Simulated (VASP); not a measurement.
# Zn (P6_3/mmc) in VASP: relaxation of cell and atoms with r2SCAN

Aim: the relaxation of cell and atoms of Zn with r2SCAN.

All numbers are computed with VASP 6.6.1; they aren't measurements. Logs are shortened: lines on timing, memory, paths and dates and some standing lists are left out, and cuts for length are marked.

## Step 1: The cell of the first run

It takes space group P6_3/mmc (No. 194, hexagonal). Conventional cell: a = 2.614 Å, b = 2.614 Å, c = 4.873 Å, α = 90.00°, β = 90.00°, γ = 120.00°. Zn (site symmetry -6m2) has 12 Zn at 2.61 to 2.87 Å within 3.4 Å.

## Step 2: Relaxation of cell and atoms, r2SCAN

Contents of POSCAR:

```
Zn
1.0
    2.6143598000      0.0000000000      0.0000000000
   -1.3071799000      2.2641020000      0.0000000000
    0.0000000000      0.0000000000      4.8731610200
Zn
2
Direct
    0.3333333300      0.6666666700      0.2500000000
    0.6666666700      0.3333333300      0.7500000000
```

Contents of INCAR.step1:

```
ALGO = Normal ; EDIFF = 1E-4
ENCUT = 600 ; GGA = PE
ISMEAR = 0 ; LASPH = True
LCHARG = False ; LREAL = False
LWAVE = True ; NELM = 80
PREC = Accurate ; SIGMA = 0.1
```

Contents of INCAR.step2:

```
ALGO = Normal ; EDIFF = 1E-6
EDIFFG = -0.002 ; ENCUT = 600
IBRION = 2 ; ISIF = 3
ISMEAR = 0 ; ISTART = 1
LASPH = True ; LCHARG = False
LMIXTAU = True ; LREAL = False
LWAVE = False ; METAGGA = R2SCAN
NELM = 80 ; NSW = 100
PREC = Accurate ; SIGMA = 0.1
```

Contents of KPOINTS:

```
k-points
0
Gamma
  18 18 10
```

Potentials or basis: VASP PAW PBE potentials, release 64 (Zn).

Started as:

```console
cat potpaw_PBE.64/Zn/POTCAR > POTCAR
cp INCAR.step1 INCAR
mpirun -np 1 vasp_std > vasp.out
cp INCAR.step2 INCAR
mpirun -np 1 vasp_std > vasp.out
```

OUTCAR:

```text
EDIFF = 1E-6
   EDIFFG = -0.002
   ENCUT = 600
   IBRION = 2
   ISIF = 3
   ISMEAR = 0
   ISTART = 1
   LASPH = True
   LREAL = False
   METAGGA = R2SCAN
   NELM = 80
   NSW = 100
   PREC = Accurate

 ion  position               nearest neighbor table
   1  0.333  0.667  0.250-   2 2.87   2 2.87   2 2.87   2 2.87   2 2.87   2 2.87
   2  0.667  0.333  0.750-   1 2.87   1 2.87   1 2.87   1 2.87   1 2.87   1 2.87

  LATTYP: Found a hexagonal cell.
 ALAT       =     2.6143598000
 C/A-ratio  =     1.8639978399

  Lattice vectors:

 A1 = (   2.6143598000,   0.0000000000,   0.0000000000)
 A2 = (  -1.3071799000,   2.2641020000,   0.0000000000)
 A3 = (   0.0000000000,   0.0000000000,   4.8731610200)

Analysis of symmetry for initial positions (statically):
=====================================================================
 Subroutine PRICEL returns:
 Original cell was already a primitive cell.

 Routine SETGRP: Setting up the symmetry group for a
 hexagonal supercell.

 Subroutine GETGRP returns: Found 24 space group operations
 (whereof 12 operations were pure point group operations)
 out of a pool of 24 trial point group operations.

The static configuration has the point symmetry D_3d.
 The point group associated with its full space group is D_6h.

Analysis of symmetry for dynamics (positions and initial velocities):
=====================================================================
 Subroutine PRICEL returns:
 Original cell was already a primitive cell.

 Routine SETGRP: Setting up the symmetry group for a
 hexagonal supercell.

 Subroutine GETGRP returns: Found 24 space group operations
 (whereof 12 operations were pure point group operations)
 out of a pool of 24 trial point group operations.

The dynamic configuration has the point symmetry D_3d.
 The point group associated with its full space group is D_6h.

 Subroutine INISYM returns: Found 24 space group operations
 (whereof 12 operations are pure point group operations),
 and found     1 'primitive' translations

----------------------------------------------------------------------------------------

                                     Primitive cell

  volume of cell :      28.8451

  direct lattice vectors                    reciprocal lattice vectors
     2.614359800  0.000000000  0.000000000     0.382502822  0.220838107  0.000000000
    -1.307179900  2.264102000  0.000000000     0.000000000  0.441676214  0.000000000
     0.000000000  0.000000000  4.873161020     0.000000000  0.000000000  0.205205614

  length of vectors
     2.614359800  2.614359799  4.873161020     0.441676214  0.441676214  0.205205614

  position of ions in fractional coordinates (direct lattice)
     0.333333330  0.666666670  0.250000000
     0.666666670  0.333333330  0.750000000

  ion indices of the primitive-cell ions
   primitive index   ion index
                 1           1
                 2           2

----------------------------------------------------------------------------------------

 KPOINTS: k-points

Automatic generation of k-mesh.
 Grid dimensions read from file:
 generate k-points for:   18   18   10

 Generating k-lattice:

  Cartesian coordinates                     Fractional coordinates (reciprocal lattice)
     0.021250157  0.012268784  0.000000000     0.055555556  0.000000000  0.000000000
     0.000000000  0.024537567  0.000000000     0.000000000  0.055555556  0.000000000
     0.000000000  0.000000000  0.020520561     0.000000000  0.000000000  0.100000000

  Length of vectors
     0.024537567  0.024537567  0.020520561

  Shift w.r.t. Gamma in fractional coordinates (k-lattice)
     0.000000000  0.000000000  0.000000000

 Subroutine IBZKPT returns following result:
 ===========================================

 Found    222 irreducible k-points:

 Following reciprocal coordinates:
            Coordinates               Weight
  0.000000  0.000000  0.000000      1.000000
  0.055556 -0.000000  0.000000      6.000000
  0.111111 -0.000000  0.000000      6.000000
  0.166667  0.000000  0.000000      6.000000
  0.222222  0.000000  0.000000      6.000000
  0.277778  0.000000  0.000000      6.000000
[... 16 lines left out ...]
  0.333333  0.111111  0.000000     12.000000
  0.388889  0.111111  0.000000     12.000000
 [... further k-points ...]
   k-points           NKPTS =    222   k-points in BZ     NKDIM =    222   number of bands    NBANDS=     16
   number of dos      NEDOS =    301   number of ions     NIONS =      2
   total plane-waves  NPLWV =  23040
   dimension x,y,z NGX =    24 NGY =   24 NGZ =   40
   dimension x,y,z NGXF=    48 NGYF=   48 NGZF=   80
   ions per type =               2
   NGX,Y,Z   is equivalent  to a cutoff of  15.26, 15.26, 13.65 a.u.
   NGXF,Y,Z  is equivalent  to a cutoff of  30.52, 30.52, 27.29 a.u.
 SYSTEM =  unknown system
   PREC   = accura    normal or accurate (medium, high low for compatibility)
   ISTART =      1    job   : 0-new  1-cont  2-samecut
   ICHARG =      0    charge: 1-file 2-atom 10-const
   ISPIN  =      1    spin polarized calculation?
   LNONCOLLINEAR =      F non collinear calculations
   LSORBIT =      F    spin-orbit coupling
   LASPH  =      T    aspherical Exc in radial PAW
   ENCUT  =  600.0 eV  44.10 Ry    6.64 a.u.   5.22  5.22  9.73*2*pi/ulx,y,z
   NELM   =     80;   NELMIN=  2; NELMDL=  0     # of ELM steps
   EDIFF  = 0.1E-05   stopping-criterion for ELM
   LREAL  =      F    real-space projection
   EDIFFG = -.2E-02   stopping-criterion for IOM
   NSW    =    100    number of steps for IOM
   IBRION =      2    ionic relax: 0-MD 1-quasi-New 2-CG
   NFREE  =      1    steps in history (QN), initial steepest desc. (CG)
   ISIF   =      3    stress and relaxation
   ISYM   =      2    0-nonsym 1-usesym 2-fastsym
   POTIM  = 0.5000    time-step for ionic-motion
   TEBEG  =    0.0;   TEEND  =   0.0 temperature during run
   PSTRESS=    0.0 pullay stress
   NELECT =      24.0000    total number of electrons
   NUPDOWN=      -1.0000    fix difference up-down
   EMIN   =  10.00;   EMAX   =-10.00  energy-range for DOS
   EFERMI =   0.00;   METHOD = LEGACY
   ISMEAR =     0;   SIGMA  =   0.10  broadening in eV -4-tet -1-fermi 0-gaus
   EFERMI_NEDOS =   21; number of points for ismear=-14 and -15
   IALGO  =     38    algorithm
   IMIX   =      4    mixing-type and parameters
     AMIX     =   0.40;   BMIX     =  1.00
     AMIX_MAG =   1.60;   BMIX_MAG =  1.00
  volume/ion in A,a.u.               =      14.42        97.33
  Fermi-wavevector in a.u.,A,eV,Ry     =   1.539765  2.909735 32.257744  2.370877
  Thomas-Fermi vector in A             =   2.645947
   LORBIT       =      0    0 simple, 1 ext, 2 COOP (PROOUT), +10 PAW based schemes
   METAGGA = R2SCAN    functional components
   LHFCALC =     F    Hartree Fock is set to
   AEXX    =    0.0000 exact exchange contribution
   IVDW    =     0    specifies the selected vdW correction
   LEPSILON=     F    determine dielectric tensor
   LRPA    =     F    only Hartree local field effects (RPA)
 conjugate gradient relaxation of ions
 non-spin polarized calculation
 Gauss-broadening in eV      SIGMA  =   0.10
  energy-cutoff  :      600.00
  volume of cell :       28.85
 maximum number of plane-waves:       980
 NGX is ok and might be reduce to    24

--------------------------------------- Ionic step        1  -------------------------------------------

 number of electron      24.0000002 magnetization

 Free energy of the ion-electron system (eV)
  ---------------------------------------------------
  ext. energy  EPLUGINS =         0.00000000
  ---------------------------------------------------
  free energy    TOTEN  =       -17.80435755 eV

  energy without entropy =      -17.80364695  energy(sigma->0) =      -17.80400225

------------------------ aborting loop because EDIFF is reached ----------------------------------------

  FORCE on cell =-STRESS in cart. coord.  units (eV):
  Direction    XX          YY          ZZ          XY          YZ          ZX
  --------------------------------------------------------------------------------------
  -------------------------------------------------------------------------------------
  Total       -0.1203133     -0.1203133      0.2630362      0.0000000     -0.0000000     -0.0000000
  in kB       -6.6827050     -6.6827050     14.6101277      0.0000000     -0.0000000     -0.0000000
  external PRESSURE =       0.4149059 kB  Pullay stress =       0.0000000 kB
[... 89 lines left out ...]
  FREE ENERGIE OF THE ION-ELECTRON SYSTEM (eV)
  ---------------------------------------------------
  free  energy   TOTEN  =       -17.8071915400 eV

  energy  without entropy=      -17.8062540968  energy(sigma->0) =      -17.80672282

[... ionic steps 4 to 7 ...]

--------------------------------------- Ionic step        8  -------------------------------------------

 number of electron      24.0000030 magnetization

------------------------ aborting loop because EDIFF is reached ----------------------------------------

  FORCE on cell =-STRESS in cart. coord.  units (eV):
  Direction    XX          YY          ZZ          XY          YZ          ZX
  --------------------------------------------------------------------------------------
  -------------------------------------------------------------------------------------
  Total       -0.0105250     -0.0105250      0.0039973      0.0000000     -0.0000000      0.0000000
  in kB       -0.5778044     -0.5778044      0.2194480      0.0000000     -0.0000000      0.0000000
  external PRESSURE =      -0.3120536 kB  Pullay stress =       0.0000000 kB
[... 57 lines left out ...]
  energy  without entropy=      -17.8065287584  energy(sigma->0) =      -17.80716862

--------------------------------------- Ionic step       10  -------------------------------------------

 number of electron      24.0000030 magnetization

 Free energy of the ion-electron system (eV)
  ---------------------------------------------------
  ext. energy  EPLUGINS =         0.00000000
  ---------------------------------------------------
  free energy    TOTEN  =       -17.80781425 eV

  energy without entropy =      -17.80652555  energy(sigma->0) =      -17.80716990

 E-fermi :   3.2462     XC(G=0): -12.8645

 val. band max:        3.2420422199   @ k =   0.2778   0.2778   0.3000
 cond. band min:       3.2873530396   @ k =   0.3333   0.2778   0.5000
 fundamental gap:      0.0453108197
 Fermi energy:         3.2462444058

 k-point     1 :       0.0000    0.0000    0.0000
  band No.  band energies     occupation
      1      -7.9384      2.00000
      2      -5.9786      2.00000
      3      -5.1446      2.00000
      4      -4.8448      2.00000
      5      -4.8447      2.00000
      6      -4.7975      2.00000
[... 8 lines left out ...]
     15      20.6923      0.00000
     16      23.0381      0.00000
[... 420 lines left out ...]
  band No.  band energies     occupation
      1      -5.5806      2.00000
      2      -5.4811      2.00000
      3      -5.3467      2.00000
      4      -4.8794      2.00000
      5      -4.6826      2.00000
      6      -4.6779      2.00000
[... 8 lines left out ...]
     15       9.1802      0.00000
     16      10.5910      0.00000

 [... further k-points ...]
[... 5 lines left out ...]
  --------------------------------------------------------------------------------------
  -------------------------------------------------------------------------------------
  Total       -0.0038199     -0.0038199      0.0012069      0.0000000     -0.0000000      0.0000000
  in kB       -0.2097371     -0.2097371      0.0662684      0.0000000     -0.0000000      0.0000000
  external PRESSURE =      -0.1177353 kB  Pullay stress =       0.0000000 kB
[... 17 lines left out ...]
  FREE ENERGIE OF THE ION-ELECTRON SYSTEM (eV)
  ---------------------------------------------------
  free  energy   TOTEN  =       -17.8078142470 eV

  energy  without entropy=      -17.8065255459  energy(sigma->0) =      -17.80716990

 reached required accuracy - stopping structural energy minimisation
```

Run time: 27 min. Hardware: 1 thread of Intel Xeon Platinum 8375C at 2.90GHz (Ice Lake), shared host; peak memory 0.25 GiB.

What came out:

```yaml
Free_energy: -17.8078 eV
Relaxed_volume: 14.59 Å³/atom
Relaxed_cell: a = 2.599 Å, b = 2.599 Å, c = 4.988 Å, α = 90.00°, β = 90.00°, γ = 120.00°
Space_group_after_relaxing_to_0.1_Å: P6_3/mmc (No. 194)
Energy_gained_by_relaxing: 1.7 meV/atom
Ionic_steps: 10
Pressure_after_relaxing: 0.0 GPa
Band_gap_on_the_k_mesh: zero (bands 12 and 13 overlap by 5.28 eV)
```

The path:
```
step  energy change (eV)  largest force (eV/Å)  pressure (GPa)  volume (Å³)
   1              0.0000                0.0000            0.04        28.85
   2             -0.0019                0.0000            0.27        28.86
   3             -0.0028                0.0000            0.51        28.87
   4             -0.0026                0.0000            1.03        28.89
   5             -0.0031                0.0000            0.75        28.88
   6             -0.0033                0.0000           -0.21        29.26
   7             -0.0035                0.0000            0.21        29.09
   8             -0.0034                0.0000           -0.03        29.18
   9             -0.0035                0.0000            0.00        29.18
  10             -0.0035                0.0000           -0.01        29.18
```

Final structure:
```
CELL_PARAMETERS angstrom
2.59914 0.00000 0.00000
-1.29957 2.25092 0.00000
0.00000 0.00000 4.98768
ATOMIC_POSITIONS crystal
Zn 0.33333 0.66667 0.25000
Zn 0.66667 0.33333 0.75000
```

Caveat: the PAW data sets were made with another functional, which shifts forces and pressure a little.

The gap in the log of VASP goes by the Fermi energy; the results here count the filled bands.